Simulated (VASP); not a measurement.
CuB16As16 (a cell with a defect), 33 atoms in the cell. The cell holds a defect, 33 atoms: a = 8.330 Å, b = 8.330 Å, c = 8.330 Å, α = 109.47°, β = 109.47°, γ = 109.47°. 

| Property | Result |
| --- | --- |
| Program | VASP 6.6.1 |
| Task | single point |
| Functional | PBE |
| Potentials or basis | VASP PAW PBE potentials, release 64 (B, As, Cu) |
| Cutoff | 520 eV |
| k mesh | 1 × 1 × 1 |
| Occupations | fermi-dirac, width 0.01 eV |
| Spin | no spin polarisation |
| Dipole correction | no |
| Charge | 1 |
| Further INCAR settings | LREAL = Auto; ALGO = Normal; EDIFF = 1e-06; NBANDS = 92; NELECT = 138.0 |

Potentials or basis: VASP PAW PBE potentials, release 64 (B, As, Cu).

Launch:

```console
$ cat potpaw_PBE.64/B/POTCAR potpaw_PBE.64/As/POTCAR potpaw_PBE.64/Cu/POTCAR > POTCAR
$ mpirun -np 1 vasp_gam > vasp.out
```

Hardware: 1 thread of Intel Xeon 8481C (shared host).

Problem. How long does it take, and how much memory?

Solution. It took 86 s on 1 thread of Intel Xeon 8481C (shared host), peak memory 0.54 GiB. Counts: scf iterations 17, k points 1.
